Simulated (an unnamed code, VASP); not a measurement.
# One calculation of PtRhC4N4, two programs

INCAR

```
SYSTEM = PtRhC4N4
ALGO = Normal ; EDIFF = 1E-6
ENCUT = 700 ; GGA = PE
GGA_COMPAT = .FALSE. ; ISIF = 2
ISMEAR = 0 ; ISPIN = 2
LASPH = .TRUE. ; LCHARG = .FALSE.
LMAXMIX = 4 ; LORBIT = 11
LREAL = .FALSE. ; LWAVE = .FALSE.
MAGMOM = 1 0 0 0 0 0 0 0 0 0 ; NBANDS = 50
NELM = 200 ; PREC = Accurate
SIGMA = 0.1
```

Contents of KPOINTS:

```
k-points
0
G
  4 4 4
  0 0 0
```

The input POSCAR:

```
PtRhC4N4
1.0
    5.8826218900      0.0000000000      0.0000000000
    0.0000000000      5.8826218900      0.0000000000
    0.0000000000      0.0000000000      5.8826218900
Rh Pt C N
1 1 4 4
Direct
    0.5000000000      0.5000000000      0.5000000000
    0.0000000000      0.0000000000      0.0000000000
    0.1881440800      0.1881440800      0.1881440800
    0.1881440800      0.8118559200      0.8118559200
    0.8118559200      0.1881440800      0.8118559200
    0.8118559200      0.8118559200      0.1881440800
    0.3029738000      0.3029738000      0.3029738000
    0.3029738000      0.6970262000      0.6970262000
    0.6970262000      0.3029738000      0.6970262000
    0.6970262000      0.6970262000      0.3029738000
```

Input for the unnamed code:

```yaml
crystal:
  lattice:
    - [5.88262189, 0.0, 0.0]
    - [0.0, 5.88262189, 0.0]
    - [0.0, 0.0, 5.88262189]
  atoms:
    - { symbol: Rh, position: [0.5, 0.5, 0.5], spin: 1.0 }
    - { symbol: Pt, position: [0.0, 0.0, 0.0] }
    - { symbol: C, position: [0.18814408, 0.18814408, 0.18814408] }
    - { symbol: C, position: [0.18814408, 0.81185592, 0.81185592] }
    - { symbol: C, position: [0.81185592, 0.18814408, 0.81185592] }
    - { symbol: C, position: [0.81185592, 0.81185592, 0.18814408] }
    - { symbol: "N", position: [0.3029738, 0.3029738, 0.3029738] }
    - { symbol: "N", position: [0.3029738, 0.6970262, 0.6970262] }
    - { symbol: "N", position: [0.6970262, 0.3029738, 0.6970262] }
    - { symbol: "N", position: [0.6970262, 0.6970262, 0.3029738] }
basis:
  ecutwfc: 420
kpoints:
  mp_grid: { grid: [4, 4, 4] }
hamiltonian:
  xc: pbe
scf:
  occupations: { method: gaussian, width: 0.1 }
  lower_state_search: "off"
output:
  forces: true
  stress: true
  eigenvalues: true
  populations: true
magnetization:
  spin_polarized: true
```

Alike in both runs: task single point; functional PBE; k mesh 4 × 4 × 4; occupations gaussian, width 0.1 eV; collinear spin.

|  | VASP | unnamed code |
| --- | --- | --- |
| version | VASP 6.6.1 | unnamed code |
| potentials or method | VASP PAW PBE potentials, release 64 (Rh_sv_GW, Pt_sv_GW, C, N) | scalar-relativistic, plane waves, PAW |
| plane-wave cutoff (eV) | 700 | 420 |
| valence electrons in the cell | 71 | 71 |

|  | VASP | unnamed code | unnamed code less VASP |
| --- | --- | --- | --- |
| gap on the k mesh at the Fermi level (eV) | none | none | - |
| pressure (GPa) | 4.2 | 4.0 | -0.17 |
| rms of the force components (eV/Å) | 0.871 | 0.725 | -0.1465 |
| net moment per atom (μB) | 0.11 | 0.11 | +0.001 |
| size of the moment on the site where the two differ most (μB) | 1.30 | 1.06 | -0.238 |

Site moments also hang on the region over which each program counts them. Atom by atom the forces differ by 0.172 eV/Å (rms over components). A gap of «none» marks a metal or a gap that the smearing closes.

Spin-orbit coupling is off throughout. Noted on VASP's run: the standard files for N, O and F lose accuracy on very short bonds.

Run times:

|  | unnamed code | VASP |
| --- | --- | --- |
| wall time | 28 s | not given |
| run on | 1 thread | 1 core |
| processor | Intel Xeon Platinum 8375C (Ice Lake) | Intel Xeon Platinum 8259CL (Skylake/Cascade Lake) |
| launch command | `dft run input.yaml --threads 1 --pin off --max-ram 2560MiB --backend cpu --events-out ev --progress --plain --runs-dir out` | `mpirun -np 1 vasp_std > vasp.out` |

Each time is that of a single run on a shared host, so it is rough. A time includes anything else that the run computed. The unnamed code was a development build. These times show the scale of the cost.
